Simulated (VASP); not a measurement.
# Cu8H in VASP: relaxation of the atoms with PBE+D3(BJ)

Aim: the relaxation of the atoms of Cu8H with PBE+D3(BJ).

All numbers are computed with VASP 6.6.1; they aren't measurements. Logs are shortened: lines on timing, memory, paths and dates and some standing lists are left out, and cuts for length are marked.

## (1) The cell of the first run

The cell holds a slab with vacuum, 18 atoms: a = 5.039 Å, b = 5.039 Å, c = 23.345 Å, α = 90.00°, β = 90.00°, γ = 90.00°.

## (2) Relaxation of the atoms, PBE+D3(BJ)

The input, INCAR:

```
SYSTEM = Cu8H
PREC = Accurate ; ENCUT = 520
EDIFF = 1E-7 ; ISMEAR = 0
SIGMA = 0.1 ; LREAL = Auto
LASPH = .True. ; NELM = 60
ALGO = Normal ; ISIF = 2
LWAVE = .False. ; LCHARG = .False.
LDIPOL = .True. ; IDIPOL = 3
DIPOL = 0.5 0.5 0.482 ; GGA = PE
IVDW = 12 ; IBRION = 2
NSW = 100 ; EDIFFG = -0.04
LUSENCCL = .False.
```

The input, KPOINTS:

```
regular mesh
0
Gamma
  4 4 1
  0 0 0
```

The input, POSCAR:

```
Cu8H
1.0
    5.0393684365      0.0000000000      0.0000000000
    0.0000000000      5.0393684365      0.0000000000
    0.0000000000      0.0000000000     23.3450573916
Cu H
16 2
Selective dynamics
Direct
    0.2500000000      0.2500000000      0.3426849575  F F F
    0.2500000000      0.7500000000      0.3426849575  F F F
    0.7500000000      0.2500000000      0.3426849575  F F F
    0.7500000000      0.7500000000      0.3426849575  F F F
    0.5000000000      0.5000000000      0.4190045727  F F F
    0.5000000000      0.0000000000      0.4190045727  F F F
    0.0000000000      0.5000000000      0.4190045727  F F F
    0.0000000000      0.0000000000      0.4190045727  F F F
    0.7500000000      0.7500000000      0.4969383641  T T T
    0.7500000000      0.2500000000      0.4969383641  T T T
    0.2500000000      0.7500000000      0.4969383641  T T T
    0.2500000000      0.2500000000      0.4969383641  T T T
    0.0000000000      0.0000000000      0.5726499996  T T T
    0.0000000000      0.5000000000      0.5726499996  T T T
    0.5000000000      0.0000000000      0.5726499996  T T T
    0.5000000000      0.5000000000      0.5726499996  T T T
    0.0000000000      0.0000000000      0.6771689116  T T T
    0.0660148120     -0.1333856396      0.6771689116  T T T
```

Potentials or basis: VASP PAW PBE potentials, release 64 (Cu, H).

Launch:

```sh
$ cat potpaw_PBE.64/Cu/POTCAR potpaw_PBE.64/H/POTCAR > POTCAR
$ mpirun -np 1 vasp_std > vasp.out
```

OUTCAR:

```text
SYSTEM = Cu8H
   PREC = Accurate
   ENCUT = 520
   EDIFF = 1E-7
   ISMEAR = 0
   LREAL = Auto
   LASPH = .True.
   NELM = 60
   ISIF = 2
   GGA = PE
   IVDW = 12
   IBRION = 2
   NSW = 100
   EDIFFG = -0.04
 IVDW          = 12

 ion  position               nearest neighbor table
   1  0.250  0.250  0.343-   5 2.52   6 2.52   7 2.52   8 2.52   2 2.52   3 2.52   2 2.52   3 2.52

   2  0.250  0.750  0.343-   5 2.52   6 2.52   7 2.52   8 2.52   1 2.52   4 2.52   1 2.52   4 2.52

   3  0.750  0.250  0.343-   5 2.52   6 2.52   7 2.52   8 2.52   1 2.52   4 2.52   4 2.52   1 2.52
[... 23 lines left out ...]
  15  0.500  0.000  0.573-   9 2.51  10 2.51  11 2.51  12 2.51  13 2.52  16 2.52  16 2.52  13 2.52

  16  0.500  0.500  0.573-   9 2.51  10 2.51  11 2.51  12 2.51  14 2.52  15 2.52  15 2.52  14 2.52

  17  0.000  0.000  0.677-  18 0.75
  18  0.066  0.867  0.677-  17 0.75

  LATTYP: Found a simple tetragonal cell.
 ALAT       =     5.0393684365
 C/A-ratio  =     4.6325363358

  Lattice vectors:

 A1 = (   5.0393684365,   0.0000000000,   0.0000000000)
 A2 = (   0.0000000000,   5.0393684365,   0.0000000000)
 A3 = (   0.0000000000,   0.0000000000,  23.3450573916)

Analysis of symmetry for initial positions (statically):
=====================================================================
 Subroutine PRICEL returns:
 Original cell was already a primitive cell.

 Routine SETGRP: Setting up the symmetry group for a
 simple tetragonal supercell.

 Subroutine GETGRP returns: Found  1 space group operations
 (whereof  1 operations were pure point group operations)
 out of a pool of 16 trial point group operations.

The static configuration has the point symmetry C_1 .

Analysis of symmetry for dynamics (positions and initial velocities):
=====================================================================
 Subroutine PRICEL returns:
 Original cell was already a primitive cell.

 Routine SETGRP: Setting up the symmetry group for a
 simple tetragonal supercell.

 Subroutine GETGRP returns: Found  1 space group operations
 (whereof  1 operations were pure point group operations)
 out of a pool of 16 trial point group operations.

The dynamic configuration has the point symmetry C_1 .

Analysis of constrained symmetry for selective dynamics:
=====================================================================
 Subroutine PRICEL returns:
 Original cell was already a primitive cell.

 Routine SETGRP: Setting up the symmetry group for a
 simple tetragonal supercell.
[... 138 lines left out ...]
   EFERMI_NEDOS =   21; number of points for ismear=-14 and -15
   IALGO  =     38    algorithm
   IMIX   =      4    mixing-type and parameters
     AMIX     =   0.40;   BMIX     =  1.00
     AMIX_MAG =   1.60;   BMIX_MAG =  1.00
  volume/ion in A,a.u.               =      32.94       222.27
  Fermi-wavevector in a.u.,A,eV,Ry     =   1.096224  2.071562 16.350202  1.201706
  Thomas-Fermi vector in A             =   2.232562
   LORBIT       =      0    0 simple, 1 ext, 2 COOP (PROOUT), +10 PAW based schemes
   GGA     = PE    functional components
   LHFCALC =     F    Hartree Fock is set to
   AEXX    =    0.0000 exact exchange contribution
   IVDW    =    12    specifies the selected vdW correction
   LEPSILON=     F    determine dielectric tensor
   LRPA    =     F    only Hartree local field effects (RPA)
 conjugate gradient relaxation of ions
 non-spin polarized calculation
 Gauss-broadening in eV      SIGMA  =   0.10
  energy-cutoff  :      520.00
  volume of cell :      592.85
 maximum number of plane-waves:     16036
 NGX is ok and might be reduce to    40

 dipolmoment           0.000000      0.000000      0.000110 electrons x Angstroem

--------------------------------------- Ionic step        1  -------------------------------------------

 number of electron     177.9999962 magnetization

 Free energy of the ion-electron system (eV)
  ---------------------------------------------------
  ext. energy  EPLUGINS =         0.00000000
  ---------------------------------------------------
  free energy    TOTEN  =       -61.45885192 eV

  energy without entropy =      -61.42206185  energy(sigma->0) =      -61.44045688

------------------------ aborting loop because EDIFF is reached ----------------------------------------

 Edisp (eV)   -6.81358

 E8    (eV) :    -3.0309
[... 153 lines left out ...]
  FREE ENERGIE OF THE ION-ELECTRON SYSTEM (eV)
  ---------------------------------------------------
  free  energy   TOTEN  =       -68.2740677870 eV

  energy  without entropy=      -68.2373677055  energy(sigma->0) =      -68.25571775

[... ionic steps 4 to 21 ...]

--------------------------------------- Ionic step       22  -------------------------------------------

 number of electron     177.9999969 magnetization

------------------------ aborting loop because EDIFF is reached ----------------------------------------
[... 107 lines left out ...]
--------------------------------------- Ionic step       24  -------------------------------------------

 number of electron     177.9999968 magnetization

 dipolmoment           0.000000      0.000000     -0.057099 electrons x Angstroem

 Free energy of the ion-electron system (eV)
  ---------------------------------------------------
  ext. energy  EPLUGINS =         0.00000000
  ---------------------------------------------------
  free energy    TOTEN  =       -61.47697580 eV

  energy without entropy =      -61.44161129  energy(sigma->0) =      -61.45929354

 E-fermi :  -0.3938     XC(G=0):  -4.9936

 val. band max:       -0.4176757979   @ k =   0.0000   0.0000   0.0000
 cond. band min:      -0.3302823092   @ k =   0.2500   0.0000   0.0000
 fundamental gap:      0.0873934888
 Fermi energy:        -0.3938082434

 k-point     1 :       0.0000    0.0000    0.0000
  band No.  band energies     occupation
      1      -9.3772      2.00000
      2      -7.8145      2.00000
      3      -7.2005      2.00000
      4      -5.6655      2.00000
      5      -5.4592      2.00000
      6      -5.4577      2.00000
[... 1029 lines left out ...]
    100       4.5742      0.00000
    101       4.9967      0.00000
 [bands above 101 left out]

------------------------ aborting loop because EDIFF is reached ----------------------------------------

 vacuum level on the upper side and lower side of the slab       (xc-potential included)        -0.267         0.136

 Edisp (eV)   -6.80499

 E8    (eV) :    -3.0265

  FORCE on cell =-STRESS in cart. coord.  units (eV):
  Direction    XX          YY          ZZ          XY          YZ          ZX
  --------------------------------------------------------------------------------------
  -------------------------------------------------------------------------------------
  Total      -5.00987    -4.98448    -0.63695     0.01990     0.25245    -0.11453
  in kB     -13.53910   -13.47048    -1.72136     0.05377     0.68224    -0.30953
  external pressure =       -9.58 kB  Pullay stress =        0.00 kB
[... 33 lines left out ...]
  FREE ENERGIE OF THE ION-ELECTRON SYSTEM (eV)
  ---------------------------------------------------
  free  energy   TOTEN  =       -68.2819701274 eV

  energy  without entropy=      -68.2466056191  energy(sigma->0) =      -68.26428787

 reached required accuracy - stopping structural energy minimisation

 vacuum level on the upper side and lower side of the slab         3.613         4.026
```

It took 45 min on 1 × NVIDIA H100 80GB with 1 thread of AMD EPYC 7R13 (Zen 3), shared host; peak memory 1.8 GiB.

Results:

* Free energy: -68.2820 eV
* Energy gained by relaxing: 0.5 meV/atom
* Ionic steps: 24
* Band gap on the k mesh: zero (bands 89 and 90 overlap by 0.94 eV)
* Dispersion energy per atom: -0.378 eV

The path:
| step | energy change (eV) | largest force on free atoms (eV/Å) | pressure (GPa) |
| --- | --- | --- | --- |
| 1 | 0.0000 | 0.3061 | -0.86 |
| 2 | 0.0026 | 0.5400 | -0.92 |
| 3 | -0.0016 | 0.1196 | -0.88 |
| 4 | -0.0026 | 0.0990 | -0.88 |
| 5 | -0.0043 | 0.0464 | -0.89 |
| 6 | -0.0045 | 0.0421 | -0.90 |
| 7 | -0.0049 | 0.0428 | -0.91 |
| 8 | -0.0051 | 0.0590 | -0.92 |
| 9 | -0.0053 | 0.0777 | -0.92 |
| 10 | -0.0053 | 0.1081 | -0.93 |
| 11 | -0.0054 | 0.1056 | -0.93 |
| 12 | -0.0058 | 0.0992 | -0.93 |
| 13 | -0.0063 | 0.0902 | -0.94 |
| 14 | -0.0070 | 0.0873 | -0.97 |
| 15 | -0.0064 | 0.1411 | -1.02 |
| 16 | -0.0071 | 0.0935 | -0.98 |
| 17 | -0.0074 | 0.1226 | -0.97 |
| 18 | -0.0074 | 0.0785 | -0.97 |
| 19 | -0.0079 | 0.0665 | -0.98 |
| 20 | -0.0086 | 0.0463 | -0.97 |
| 21 | -0.0090 | 0.0552 | -0.97 |
| 22 | -0.0093 | 0.1085 | -0.97 |
| 23 | -0.0094 | 0.0689 | -0.97 |
| 24 | -0.0095 | 0.0384 | -0.96 |

Final structure:
```
Cu H
1.0
     5.03937    0.00000    0.00000
     0.00000    5.03937    0.00000
     0.00000    0.00000   23.34506
Cu H
16 2
Direct
  0.25000 0.25000 0.34269
  0.25000 0.75000 0.34269
  0.75000 0.25000 0.34269
  0.75000 0.75000 0.34269
  0.50000 0.50000 0.41900
  0.50000 0.00000 0.41900
  0.00000 0.50000 0.41900
  0.00000 0.00000 0.41900
  0.75086 0.74904 0.49718
  0.75080 0.24778 0.49721
  0.25059 0.74904 0.49739
  0.25063 0.24775 0.49710
  0.00183 0.99608 0.57456
  0.00021 0.49533 0.57251
  0.50230 0.99947 0.57245
  0.50034 0.49887 0.57301
  0.99284 0.01254 0.67995
  0.06117 0.88075 0.67428
```

The gap in the log of VASP goes by the Fermi energy; the results here count the filled bands.